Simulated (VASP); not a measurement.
# HfO2 (Fm-3m) in VASP: single point with PBEsol

Aim: the single point of HfO2 with PBEsol.

Program: VASP 6.6.1. These are calculated values, not measurements. Logs are shortened: lines on timing, memory, paths and dates and some standing lists are left out, and cuts for length are marked.

## Step 1: The cell of the first run

Symmetry: Fm-3m, No. 225, cubic system. Conventional cell: a = 5.115 Å, b = 5.115 Å, c = 5.115 Å, α = 90.00°, β = 90.00°, γ = 90.00°. Hf (site symmetry m-3m) has 8 O at 2.21 Å within 2.9 Å. Within 2.9 Å of O (site symmetry -43m) lie 4 Hf at 2.21 Å and 6 O at 2.56 Å.

## Step 2: Single point, PBEsol

INCAR

```
SYSTEM = HfO2
PREC     = Accurate       ! precision mode
ENCUT    = 600            ! plane-wave cutoff, eV
EDIFF    = 1E-6           ! SCF threshold, eV
ISMEAR   = 0              ! smearing method
SIGMA    = 0.01           ! smearing width, eV
LREAL    = .False.        ! projectors in reciprocal space
LASPH    = .True.         ! aspherical terms in the spheres
NELM     = 120            ! most SCF steps
ALGO     = Normal         ! electronic algorithm
ISIF     = 2              ! what is computed and relaxed
LWAVE    = .False.        ! write WAVECAR
LCHARG   = .False.        ! write CHGCAR
GGA      = PS             ! functional
NBANDS   = 18             ! bands
GGA_COMPAT= .False.
```

KPOINTS

```
regular mesh
0
Gamma
  4 4 4
  0 0 0
```

POSCAR

```
HfO2
1.0
    0.0000000000      2.5575000000      2.5575000000
    2.5575000000      0.0000000000      2.5575000000
    2.5575000000      2.5575000000      0.0000000000
Hf O
1 2
Direct
    0.0000000000      0.0000000000      0.0000000000
    0.2500000000      0.2500000000      0.2500000000
    0.7500000000      0.7500000000      0.7500000000
```

Potentials or basis: VASP PAW PBE potentials, release 64 (Hf_pv, O).

Started as:

```sh
> cat potpaw_PBE.64/Hf_pv/POTCAR potpaw_PBE.64/O/POTCAR > POTCAR
> mpirun -np 1 vasp_std > vasp.out
```

OUTCAR:

```text
SYSTEM = HfO2
   PREC = Accurate
   ENCUT = 600
   EDIFF = 1E-6
   ISMEAR = 0
   LREAL = .False.
   LASPH = .True.
   NELM = 120
   ISIF = 2
   GGA = PS

 ion  position               nearest neighbor table
   1  0.000  0.000  0.000-   3 2.21   3 2.21   3 2.21   2 2.21   3 2.21   2 2.21   2 2.21   2 2.21

   2  0.250  0.250  0.250-   1 2.21   1 2.21   1 2.21   1 2.21
   3  0.750  0.750  0.750-   1 2.21   1 2.21   1 2.21   1 2.21

  LATTYP: Found a face centered cubic cell.
 ALAT       =     5.1150000000

  Lattice vectors:

 A1 = (   0.0000000000,   2.5575000000,   2.5575000000)
 A2 = (   2.5575000000,   0.0000000000,   2.5575000000)
 A3 = (   2.5575000000,   2.5575000000,   0.0000000000)

Analysis of symmetry for initial positions (statically):
=====================================================================
 Subroutine PRICEL returns:
 Original cell was already a primitive cell.

 Routine SETGRP: Setting up the symmetry group for a
 face centered cubic supercell.

 Subroutine GETGRP returns: Found 48 space group operations
 (whereof 48 operations were pure point group operations)
 out of a pool of 48 trial point group operations.

The static configuration has the point symmetry O_h .

Analysis of symmetry for dynamics (positions and initial velocities):
=====================================================================
 Subroutine PRICEL returns:
 Original cell was already a primitive cell.

 Routine SETGRP: Setting up the symmetry group for a
 face centered cubic supercell.

 Subroutine GETGRP returns: Found 48 space group operations
 (whereof 48 operations were pure point group operations)
 out of a pool of 48 trial point group operations.

The dynamic configuration has the point symmetry O_h .

 Subroutine INISYM returns: Found 48 space group operations
 (whereof 48 operations are pure point group operations),
 and found     1 'primitive' translations

----------------------------------------------------------------------------------------

                                     Primitive cell

  volume of cell :      33.4562

  direct lattice vectors                    reciprocal lattice vectors
     0.000000000  2.557500000  2.557500000    -0.195503421  0.195503421  0.195503421
     2.557500000  0.000000000  2.557500000     0.195503421 -0.195503421  0.195503421
     2.557500000  2.557500000  0.000000000     0.195503421  0.195503421 -0.195503421

  length of vectors
     3.616851186  3.616851186  3.616851186     0.338621859  0.338621859  0.338621859

  position of ions in fractional coordinates (direct lattice)
     0.000000000  0.000000000  0.000000000
     0.250000000  0.250000000  0.250000000
     0.750000000  0.750000000  0.750000000

  ion indices of the primitive-cell ions
   primitive index   ion index
                 1           1
                 2           2
                 3           3

----------------------------------------------------------------------------------------

 KPOINTS: regular mesh

Automatic generation of k-mesh.
 Grid dimensions read from file:
 generate k-points for:    4    4    4

 Generating k-lattice:

  Cartesian coordinates                     Fractional coordinates (reciprocal lattice)
    -0.048875855  0.048875855  0.048875855     0.250000000  0.000000000  0.000000000
     0.048875855 -0.048875855  0.048875855     0.000000000  0.250000000  0.000000000
     0.048875855  0.048875855 -0.048875855     0.000000000  0.000000000  0.250000000

  Length of vectors
     0.084655465  0.084655465  0.084655465

  Shift w.r.t. Gamma in fractional coordinates (k-lattice)
     0.000000000  0.000000000  0.000000000

 Subroutine IBZKPT returns following result:
 ===========================================

 Found      8 irreducible k-points:

 Following reciprocal coordinates:
            Coordinates               Weight
  0.000000  0.000000  0.000000      1.000000
  0.250000  0.000000  0.000000      8.000000
  0.500000  0.000000  0.000000      4.000000
  0.250000  0.250000  0.000000      6.000000
  0.500000  0.250000  0.000000     24.000000
 -0.250000  0.250000  0.000000     12.000000
  0.500000  0.500000  0.000000      3.000000
 -0.250000  0.500000  0.250000      6.000000
   k-points           NKPTS =      8   k-points in BZ     NKDIM =      8   number of bands    NBANDS=     18
   number of dos      NEDOS =    301   number of ions     NIONS =      3
   total plane-waves  NPLWV =  27000
   dimension x,y,z NGX =    30 NGY =   30 NGZ =   30
   dimension x,y,z NGXF=    60 NGYF=   60 NGZF=   60
   ions per type =               1   2
   NGX,Y,Z   is equivalent  to a cutoff of  13.79, 13.79, 13.79 a.u.
   NGXF,Y,Z  is equivalent  to a cutoff of  27.58, 27.58, 27.58 a.u.
 SYSTEM =  HfO2
   PREC   = accura    normal or accurate (medium, high low for compatibility)
   ISTART =      0    job   : 0-new  1-cont  2-samecut
   ICHARG =      2    charge: 1-file 2-atom 10-const
   ISPIN  =      1    spin polarized calculation?
   LNONCOLLINEAR =      F non collinear calculations
   LSORBIT =      F    spin-orbit coupling
   LASPH  =      T    aspherical Exc in radial PAW
   ENCUT  =  600.0 eV  44.10 Ry    6.64 a.u.   7.22  7.22  7.22*2*pi/ulx,y,z
   NELM   =    120;   NELMIN=  2; NELMDL= -5     # of ELM steps
   EDIFF  = 0.1E-05   stopping-criterion for ELM
   LREAL  =      F    real-space projection
   EDIFFG = 0.1E-04   stopping-criterion for IOM
   NSW    =      0    number of steps for IOM
   IBRION =     -1    ionic relax: 0-MD 1-quasi-New 2-CG
   NFREE  =      0    steps in history (QN), initial steepest desc. (CG)
   ISIF   =      2    stress and relaxation
   ISYM   =      2    0-nonsym 1-usesym 2-fastsym
   POTIM  = 0.5000    time-step for ionic-motion
   TEBEG  =    0.0;   TEEND  =   0.0 temperature during run
   PSTRESS=    0.0 pullay stress
   NELECT =      22.0000    total number of electrons
   NUPDOWN=      -1.0000    fix difference up-down
   EMIN   =  10.00;   EMAX   =-10.00  energy-range for DOS
   EFERMI =   0.00;   METHOD = LEGACY
   ISMEAR =     0;   SIGMA  =   0.01  broadening in eV -4-tet -1-fermi 0-gaus
   EFERMI_NEDOS =   21; number of points for ismear=-14 and -15
   IALGO  =     38    algorithm
   IMIX   =      4    mixing-type and parameters
     AMIX     =   0.40;   BMIX     =  1.00
     AMIX_MAG =   1.60;   BMIX_MAG =  1.00
  volume/ion in A,a.u.               =      11.15        75.26
  Fermi-wavevector in a.u.,A,eV,Ry     =   1.423607  2.690227 27.574337  2.026657
  Thomas-Fermi vector in A             =   2.544186
   LORBIT       =      0    0 simple, 1 ext, 2 COOP (PROOUT), +10 PAW based schemes
   GGA     = PS    functional components
   LHFCALC =     F    Hartree Fock is set to
   AEXX    =    0.0000 exact exchange contribution
   IVDW    =     0    specifies the selected vdW correction
   LEPSILON=     F    determine dielectric tensor
   LRPA    =     F    only Hartree local field effects (RPA)
 non-spin polarized calculation
 Gauss-broadening in eV      SIGMA  =   0.01
  energy-cutoff  :      600.00
  volume of cell :       33.46
 maximum number of plane-waves:      1139
 NGX is ok and might be reduce to    30
   NGX = 15   NGY = 15   NGZ = 15

 number of electron      21.9999993 magnetization

 Free energy of the ion-electron system (eV)
  ---------------------------------------------------
  ext. energy  EPLUGINS =         0.00000000
  ---------------------------------------------------
  free energy    TOTEN  =       -31.56216103 eV

  energy without entropy =      -31.56216103  energy(sigma->0) =      -31.56216103

 E-fermi :   4.0070     XC(G=0): -11.9633

 val. band max:        3.9050620609   @ k =   0.5000   0.5000   0.0000
 cond. band min:       7.5086623482   @ k =   0.5000   0.5000   0.0000
 fundamental gap:      3.6036002873
 Fermi energy:         4.0069575430

 k-point     1 :       0.0000    0.0000    0.0000
  band No.  band energies     occupation
      1     -25.8414      2.00000
      2     -25.8414      2.00000
      3     -25.8414      2.00000
      4     -14.6165      2.00000
      5     -11.6516      2.00000
      6      -1.3335      2.00000
[... 10 lines left out ...]
     17      13.9932      0.00000
     18      17.2701      0.00000

 k-point     2 :       0.2500    0.0000    0.0000
  band No.  band energies     occupation
      1     -26.0422      2.00000
      2     -25.8641      2.00000
      3     -25.8641      2.00000
      4     -13.9435      2.00000
      5     -12.1496      2.00000
      6      -0.8240      2.00000
[... 10 lines left out ...]
     17      13.2778      0.00000
     18      16.1133      0.00000

 k-point     3 :       0.5000    0.0000    0.0000
  band No.  band energies     occupation
      1     -26.2298      2.00000
      2     -25.8867      2.00000
      3     -25.8867      2.00000
      4     -13.3980      2.00000
      5     -12.3752      2.00000
      6      -0.3202      2.00000
[... 10 lines left out ...]
     17      12.9874      0.00000
     18      15.9135      0.00000

 k-point     4 :       0.2500    0.2500    0.0000
  band No.  band energies     occupation
      1     -26.0560      2.00000
      2     -25.8975      2.00000
      3     -25.8975      2.00000
      4     -13.6635      2.00000
      5     -12.3349      2.00000
      6      -0.6927      2.00000
[... 10 lines left out ...]
     17      12.6577      0.00000
     18      16.8654      0.00000

 k-point     5 :       0.5000    0.2500    0.0000
  band No.  band energies     occupation
      1     -26.1758      2.00000
      2     -25.9897      2.00000
      3     -25.9200      2.00000
      4     -12.9975      2.00000
      5     -12.6125      2.00000
      6      -1.3156      2.00000
[... 10 lines left out ...]
     17      14.6684      0.00000
     18      16.6992      0.00000

 k-point     6 :      -0.2500    0.2500    0.0000
  band No.  band energies     occupation
      1     -26.1201      2.00000
      2     -26.0023      2.00000
      3     -25.8868      2.00000
      4     -13.2228      2.00000
      5     -12.5345      2.00000
      6      -0.9888      2.00000
[... 10 lines left out ...]
     17      14.3633      0.00000
     18      16.4789      0.00000

 k-point     7 :       0.5000    0.5000    0.0000
  band No.  band energies     occupation
      1     -26.2514      2.00000
      2     -25.9532      2.00000
      3     -25.9532      2.00000
      4     -12.8911      2.00000
      5     -12.5502      2.00000
      6      -2.4899      2.00000
[... 10 lines left out ...]
     17      16.6332      0.00000
     18      17.0408      0.00000

 k-point     8 :      -0.2500    0.5000    0.2500
  band No.  band energies     occupation
      1     -26.1050      2.00000
      2     -26.1050      2.00000
      3     -25.9550      2.00000
      4     -12.7163      2.00000
      5     -12.7163      2.00000
      6      -1.3433      2.00000
[... 10 lines left out ...]
     17      16.4214      0.00000
     18      17.0974      0.00000

------------------------ aborting loop because EDIFF is reached ----------------------------------------

  FORCE on cell =-STRESS in cart. coord.  units (eV):
  Direction    XX          YY          ZZ          XY          YZ          ZX
  --------------------------------------------------------------------------------------
  -------------------------------------------------------------------------------------
  Total       -2.8706215     -2.8706215     -2.8706215      0.0000000      0.0000000     -0.0000000
  in kB     -137.4705244   -137.4705244   -137.4705244      0.0000000      0.0000000     -0.0000000
  external PRESSURE =    -137.4705244 kB  Pullay stress =       0.0000000 kB

 VOLUME and BASIS-vectors are now :
 -----------------------------------------------------------------------------
  energy-cutoff  :      600.00
  volume of cell :       33.46
      direct lattice vectors                 reciprocal lattice vectors
     0.000000000  2.557500000  2.557500000    -0.195503421  0.195503421  0.195503421
     2.557500000  0.000000000  2.557500000     0.195503421 -0.195503421  0.195503421
     2.557500000  2.557500000  0.000000000     0.195503421  0.195503421 -0.195503421

 POSITION                                       TOTAL-FORCE (eV/Angst)
 -----------------------------------------------------------------------------------
      0.00000      0.00000      0.00000         0.000000      0.000000     -0.000000
      1.27875      1.27875      1.27875         0.000000      0.000000      0.000000
      3.83625      3.83625      3.83625         0.000000     -0.000000     -0.000000
 -----------------------------------------------------------------------------------
    total drift:                                0.000000     -0.000000      0.000000

  FREE ENERGIE OF THE ION-ELECTRON SYSTEM (eV)
  ---------------------------------------------------
  free  energy   TOTEN  =       -31.5621610295 eV

  energy  without entropy=      -31.5621610295  energy(sigma->0) =      -31.56216103
```

Run time: 17 s. Hardware: 1 thread of Intel Xeon 8259CL, shared host; peak memory 0.17 GiB.

Results:

```
Free energy            : -31.5622 eV
Pressure               : -13.7 GPa
Band gap on the k mesh : 3.60 eV, direct
```

Caveat: the k points lie up to 0.53 Å⁻¹ apart; the PAW data sets were made with another functional, which shifts forces and pressure a little; spin-orbit coupling is left out, which moves the levels of the heavy elements. A k mesh can miss the band edges.
